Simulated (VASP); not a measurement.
# HfS5 (P6/mmm) in VASP: single point with PBE

Aim: the single point of HfS5 with PBE.

Everything below comes from runs of VASP 6.6.1. Logs are shortened: lines on timing, memory, paths and dates and some standing lists are left out, and cuts for length are marked.

### 1 The cell of the first run

It takes space group P6/mmm (No. 191, hexagonal). Conventional cell: a = 4.951 Å, b = 4.951 Å, c = 6.721 Å, α = 90.00°, β = 90.00°, γ = 120.00°. Hf (site symmetry 6/mmm) has 14 S at 3.36 to 3.48 Å within 4.4 Å. S (site symmetry 3m) has 7 S at 2.74 to 3.17 Å and 3 Hf at 3.48 Å within 3.6 Å. S (site symmetry 6/mmm) has 12 S at 3.17 Å and 2 Hf at 3.36 Å within 4.2 Å.

The cell was generated, and may not be a known phase.

### 2 Single point, PBE

INCAR

```
SYSTEM = HfS5
PREC     = Accurate       ! precision mode
ENCUT    = 500            ! plane-wave cutoff, eV
EDIFF    = 1E-6           ! SCF threshold, eV
ISMEAR   = 0              ! smearing method
SIGMA    = 0.1            ! smearing width, eV
LREAL    = .False.        ! projectors in reciprocal space
LASPH    = .True.         ! aspherical terms in the spheres
NELM     = 120            ! most SCF steps
ALGO     = Normal         ! electronic algorithm
ISIF     = 2              ! what is computed and relaxed
LWAVE    = .False.        ! write WAVECAR
LCHARG   = .False.        ! write CHGCAR
GGA      = PE             ! functional
NBANDS   = 29             ! bands
GGA_COMPAT= .False.
```

KPOINTS

```
Automatic mesh
0
Gamma
  6 6 4
  0 0 0
```

POSCAR

```
HfS5
1.0
    4.9508956200      0.0000000000      0.0000000000
   -2.4754478100      4.2876013800      0.0000000000
    0.0000000000      0.0000000000      6.7205970800
Hf S
1 5
Direct
    0.0000000000      0.0000000000      0.5000000000
    0.6666666700      0.3333333300      0.7959949400
    0.0000000000      0.0000000000      0.0000000000
    0.6666666700      0.3333333300      0.2040050600
    0.3333333300      0.6666666700      0.2040050600
    0.3333333300      0.6666666700      0.7959949400
```

Potentials or basis: VASP PAW PBE potentials, release 64 (Hf_pv, S).

Run with:

```console
$ cat potpaw_PBE.64/Hf_pv/POTCAR potpaw_PBE.64/S/POTCAR > POTCAR
$ mpirun -np 1 vasp_std > vasp.out
```

OUTCAR:

```text
SYSTEM = HfS5
   PREC = Accurate
   ENCUT = 500
   EDIFF = 1E-6
   ISMEAR = 0
   LREAL = .False.
   LASPH = .True.
   NELM = 120
   ISIF = 2
   GGA = PE

 ion  position               nearest neighbor table
   1  0.000  0.000  0.500-
   2  0.667  0.333  0.796-   4 2.74
   3  0.000  0.000  0.000-
   4  0.667  0.333  0.204-   2 2.74
   5  0.333  0.667  0.204-   6 2.74
   6  0.333  0.667  0.796-   5 2.74

  LATTYP: Found a hexagonal cell.
 ALAT       =     4.9508956200
 C/A-ratio  =     1.3574507717

  Lattice vectors:

 A1 = (   4.9508956200,   0.0000000000,   0.0000000000)
 A2 = (  -2.4754478100,   4.2876013800,   0.0000000000)
 A3 = (   0.0000000000,   0.0000000000,   6.7205970800)

Analysis of symmetry for initial positions (statically):
=====================================================================
 Subroutine PRICEL returns:
 Original cell was already a primitive cell.

 Routine SETGRP: Setting up the symmetry group for a
 hexagonal supercell.

 Subroutine GETGRP returns: Found 24 space group operations
 (whereof 24 operations were pure point group operations)
 out of a pool of 24 trial point group operations.

The static configuration has the point symmetry D_6h.

Analysis of symmetry for dynamics (positions and initial velocities):
=====================================================================
 Subroutine PRICEL returns:
 Original cell was already a primitive cell.

 Routine SETGRP: Setting up the symmetry group for a
 hexagonal supercell.

 Subroutine GETGRP returns: Found 24 space group operations
 (whereof 24 operations were pure point group operations)
 out of a pool of 24 trial point group operations.

The dynamic configuration has the point symmetry D_6h.

 Subroutine INISYM returns: Found 24 space group operations
 (whereof 24 operations are pure point group operations),
 and found     1 'primitive' translations

----------------------------------------------------------------------------------------

                                     Primitive cell

  volume of cell :     142.6613

  direct lattice vectors                    reciprocal lattice vectors
     4.950895620  0.000000000  0.000000000     0.201983656  0.116615318  0.000000000
    -2.475447810  4.287601380  0.000000000     0.000000000  0.233230637  0.000000000
     0.000000000  0.000000000  6.720597080     0.000000000  0.000000000  0.148796303

  length of vectors
     4.950895620  4.950895621  6.720597080     0.233230637  0.233230637  0.148796303

  position of ions in fractional coordinates (direct lattice)
     0.000000000  0.000000000  0.500000000
     0.666666670  0.333333330  0.795994940
     0.000000000  0.000000000  0.000000000
     0.666666670  0.333333330  0.204005060
     0.333333330  0.666666670  0.204005060
     0.333333330  0.666666670  0.795994940

  ion indices of the primitive-cell ions
   primitive index   ion index
                 1           1
                 2           2
                 3           3
                 4           4
                 5           5
                 6           6

----------------------------------------------------------------------------------------

 KPOINTS: Automatic mesh

Automatic generation of k-mesh.
 Grid dimensions read from file:
 generate k-points for:    6    6    4

 Generating k-lattice:

  Cartesian coordinates                     Fractional coordinates (reciprocal lattice)
     0.033663943  0.019435886  0.000000000     0.166666667  0.000000000  0.000000000
     0.000000000  0.038871773  0.000000000     0.000000000  0.166666667  0.000000000
     0.000000000  0.000000000  0.037199076     0.000000000  0.000000000  0.250000000

  Length of vectors
     0.038871773  0.038871773  0.037199076

  Shift w.r.t. Gamma in fractional coordinates (k-lattice)
     0.000000000  0.000000000  0.000000000

 Subroutine IBZKPT returns following result:
 ===========================================

 Found     21 irreducible k-points:

 Following reciprocal coordinates:
            Coordinates               Weight
  0.000000  0.000000  0.000000      1.000000
  0.166667 -0.000000  0.000000      6.000000
  0.333333  0.000000  0.000000      6.000000
  0.500000  0.000000  0.000000      3.000000
  0.166667  0.166667  0.000000      6.000000
  0.333333  0.166667  0.000000     12.000000
[... 13 lines left out ...]
  0.333333  0.166667  0.500000     12.000000
  0.333333  0.333333  0.500000      2.000000
   k-points           NKPTS =     21   k-points in BZ     NKDIM =     21   number of bands    NBANDS=     29
   number of dos      NEDOS =    301   number of ions     NIONS =      6
   total plane-waves  NPLWV =  64800
   dimension x,y,z NGX =    36 NGY =   36 NGZ =   50
   dimension x,y,z NGXF=    72 NGYF=   72 NGZF=  100
   ions per type =               1   5
   NGX,Y,Z   is equivalent  to a cutoff of  12.09, 12.09, 12.37 a.u.
   NGXF,Y,Z  is equivalent  to a cutoff of  24.18, 24.18, 24.74 a.u.
 SYSTEM =  HfS5
   PREC   = accura    normal or accurate (medium, high low for compatibility)
   ISTART =      0    job   : 0-new  1-cont  2-samecut
   ICHARG =      2    charge: 1-file 2-atom 10-const
   ISPIN  =      1    spin polarized calculation?
   LNONCOLLINEAR =      F non collinear calculations
   LSORBIT =      F    spin-orbit coupling
   LASPH  =      T    aspherical Exc in radial PAW
   ENCUT  =  500.0 eV  36.75 Ry    6.06 a.u.   9.03  9.03 12.25*2*pi/ulx,y,z
   NELM   =    120;   NELMIN=  2; NELMDL= -5     # of ELM steps
   EDIFF  = 0.1E-05   stopping-criterion for ELM
   LREAL  =      F    real-space projection
   EDIFFG = 0.1E-04   stopping-criterion for IOM
   NSW    =      0    number of steps for IOM
   IBRION =     -1    ionic relax: 0-MD 1-quasi-New 2-CG
   NFREE  =      0    steps in history (QN), initial steepest desc. (CG)
   ISIF   =      2    stress and relaxation
   ISYM   =      2    0-nonsym 1-usesym 2-fastsym
   POTIM  = 0.5000    time-step for ionic-motion
   TEBEG  =    0.0;   TEEND  =   0.0 temperature during run
   PSTRESS=    0.0 pullay stress
   NELECT =      40.0000    total number of electrons
   NUPDOWN=      -1.0000    fix difference up-down
   EMIN   =  10.00;   EMAX   =-10.00  energy-range for DOS
   EFERMI =   0.00;   METHOD = LEGACY
   ISMEAR =     0;   SIGMA  =   0.10  broadening in eV -4-tet -1-fermi 0-gaus
   EFERMI_NEDOS =   21; number of points for ismear=-14 and -15
   IALGO  =     38    algorithm
   IMIX   =      4    mixing-type and parameters
     AMIX     =   0.40;   BMIX     =  1.00
     AMIX_MAG =   1.60;   BMIX_MAG =  1.00
  volume/ion in A,a.u.               =      23.78       160.45
  Fermi-wavevector in a.u.,A,eV,Ry     =   1.071502  2.024844 15.621062  1.148116
  Thomas-Fermi vector in A             =   2.207244
   LORBIT       =      0    0 simple, 1 ext, 2 COOP (PROOUT), +10 PAW based schemes
   GGA     = PE    functional components
   LHFCALC =     F    Hartree Fock is set to
   AEXX    =    0.0000 exact exchange contribution
   IVDW    =     0    specifies the selected vdW correction
   LEPSILON=     F    determine dielectric tensor
   LRPA    =     F    only Hartree local field effects (RPA)
 non-spin polarized calculation
 Gauss-broadening in eV      SIGMA  =   0.10
  energy-cutoff  :      500.00
  volume of cell :      142.66
 maximum number of plane-waves:      3663
   NGX = 19   NGY = 19   NGZ = 25

 number of electron      39.9999989 magnetization

 Free energy of the ion-electron system (eV)
  ---------------------------------------------------
  ext. energy  EPLUGINS =         0.00000000
  ---------------------------------------------------
  free energy    TOTEN  =       -23.80062627 eV

  energy without entropy =      -23.76647089  energy(sigma->0) =      -23.78354858

 E-fermi :   3.7650     XC(G=0):  -9.5647

 val. band max:        3.7598121883   @ k =   0.3333   0.0000   0.2500
 cond. band min:       3.7856952540   @ k =   0.1667   0.1667   0.0000
 fundamental gap:      0.0258830658
 Fermi energy:         3.7649619753

 k-point     1 :       0.0000    0.0000    0.0000
  band No.  band energies     occupation
      1     -29.5620      2.00000
      2     -29.5007      2.00000
      3     -29.5007      2.00000
      4     -10.5755      2.00000
      5      -9.0668      2.00000
      6      -7.6056      2.00000
[... 21 lines left out ...]
     28       5.7346      0.00000
     29       5.7346      0.00000

 k-point     2 :       0.1667   -0.0000    0.0000
  band No.  band energies     occupation
      1     -29.5620      2.00000
      2     -29.5013      2.00000
      3     -29.5009      2.00000
      4     -10.4207      2.00000
      5      -8.9537      2.00000
      6      -7.8304      2.00000
[... 21 lines left out ...]
     28       5.5936      0.00000
     29       5.6517      0.00000

 k-point     3 :       0.3333    0.0000    0.0000
  band No.  band energies     occupation
      1     -29.5618      2.00000
      2     -29.5023      2.00000
      3     -29.5011      2.00000
      4      -9.9835      2.00000
      5      -8.6472      2.00000
      6      -8.4263      2.00000
[... 21 lines left out ...]
     28       5.2804      0.00000
     29       5.3701      0.00000

 k-point     4 :       0.5000    0.0000    0.0000
  band No.  band energies     occupation
      1     -29.5618      2.00000
      2     -29.5028      2.00000
      3     -29.5013      2.00000
      4      -9.5130      2.00000
      5      -8.9844      2.00000
      6      -8.3826      2.00000
[... 21 lines left out ...]
     28       5.2231      0.00000
     29       5.5428      0.00000

 k-point     5 :       0.1667    0.1667    0.0000
  band No.  band energies     occupation
      1     -29.5619      2.00000
      2     -29.5019      2.00000
      3     -29.5012      2.00000
      4     -10.1234      2.00000
      5      -8.7398      2.00000
      6      -8.1902      2.00000
[... 21 lines left out ...]
     28       5.3038      0.00000
     29       5.6014      0.00000
[... 414 lines left out ...]
     28       5.6490      0.00000
     29       6.2102      0.00000

 k-point    19 :       0.1667    0.1667    0.5000
  band No.  band energies     occupation
      1     -29.5619      2.00000
      2     -29.5019      2.00000
      3     -29.5012      2.00000
      4     -10.0431      2.00000
      5      -8.8889      2.00000
      6      -8.1215      2.00000
[... 21 lines left out ...]
     28       5.6202      0.00000
     29       6.3553      0.00000

 k-point    20 :       0.3333    0.1667    0.5000
  band No.  band energies     occupation
      1     -29.5618      2.00000
      2     -29.5026      2.00000
      3     -29.5015      2.00000
      4      -9.5309      2.00000
      5      -8.7008      2.00000
      6      -8.5041      2.00000
[... 21 lines left out ...]
     28       5.6287      0.00000
     29       6.0246      0.00000

 k-point    21 :       0.3333    0.3333    0.5000
  band No.  band energies     occupation
      1     -29.5617      2.00000
      2     -29.5022      2.00000
      3     -29.5022      2.00000
      4      -9.0556      2.00000
      5      -9.0556      2.00000
      6      -8.1737      2.00000
[... 21 lines left out ...]
     28       5.1810      0.00000
     29       5.9427      0.00000

------------------------ aborting loop because EDIFF is reached ----------------------------------------

  FORCE on cell =-STRESS in cart. coord.  units (eV):
  Direction    XX          YY          ZZ          XY          YZ          ZX
  --------------------------------------------------------------------------------------
  -------------------------------------------------------------------------------------
  Total      -11.4179809    -11.4179809    -14.2346857     -0.0000000      0.0000000      0.0000000
  in kB     -128.2312462   -128.2312463   -159.8646472     -0.0000000      0.0000000      0.0000000
  external PRESSURE =    -138.7757133 kB  Pullay stress =       0.0000000 kB

 VOLUME and BASIS-vectors are now :
 -----------------------------------------------------------------------------
  energy-cutoff  :      500.00
  volume of cell :      142.66
      direct lattice vectors                 reciprocal lattice vectors
     4.950895620  0.000000000  0.000000000     0.201983656  0.116615318  0.000000000
    -2.475447810  4.287601380  0.000000000     0.000000000  0.233230637  0.000000000
     0.000000000  0.000000000  6.720597080     0.000000000  0.000000000  0.148796303

 POSITION                                       TOTAL-FORCE (eV/Angst)
 -----------------------------------------------------------------------------------
      0.00000      0.00000      3.36030        -0.000000      0.000000     -0.000000
      2.47545      1.42920      5.34956         0.000000     -0.000000     -1.490876
      0.00000      0.00000      0.00000        -0.000000      0.000000     -0.000000
      2.47545      1.42920      1.37104         0.000000     -0.000000      1.490876
     -0.00000      2.85840      1.37104        -0.000000      0.000000      1.490876
     -0.00000      2.85840      5.34956        -0.000000      0.000000     -1.490876
 -----------------------------------------------------------------------------------
    total drift:                                0.000000     -0.000000      0.000000

  FREE ENERGIE OF THE ION-ELECTRON SYSTEM (eV)
  ---------------------------------------------------
  free  energy   TOTEN  =       -23.8006262741 eV

  energy  without entropy=      -23.7664708913  energy(sigma->0) =      -23.78354858
```

Wall time 1.9 min (1 thread of Intel Xeon 8481C, shared host); peak memory 0.27 GiB.

What came out:

```
Free energy            : -23.8006 eV
Pressure               : -13.9 GPa
Largest force          : 1.491 eV/Å
Band gap on the k mesh : zero (bands 20 and 21 overlap by 0.62 eV)
```

Forces in eV/Å, atoms in the order of the input:
```
Hf   0.000  0.000  0.000
S    0.000  0.000 -1.491
S    0.000  0.000  0.000
S    0.000  0.000  1.491
S    0.000  0.000  1.491
S    0.000  0.000 -1.491
```

Stress tensor (GPa, compression positive):
```
-12.82   0.00   0.00
  0.00 -12.82   0.00
  0.00   0.00 -15.99
```

Levels at points of the mesh, in eV from the Fermi level:
```csv
k point,band 17,band 18,band 19,band 20,band 21,band 22,band 23,band 24
"(0.00, 0.00, 0.00)",-2.03,-1.27,-1.27,-0.53,0.35,0.58,0.58,1.02
"(0.50, 0.00, 0.00)",-0.59,-0.35,-0.29,-0.04,0.35,0.56,0.56,0.78
"(0.00, 0.00, 0.50)",-2.65,-1.96,-0.67,-0.67,0.31,0.31,0.43,0.87
"(0.50, 0.00, 0.50)",-1.55,-0.66,-0.53,-0.16,0.06,0.22,0.42,0.90
```

Caveat: the cell stands under tension; spin-orbit coupling is left out, which moves the levels of the heavy elements; forces of over 1 eV/Å act on the atoms, so gaps and moduli don't describe the material at rest.

The gap in the log of VASP goes by the Fermi energy; the results here count the filled bands.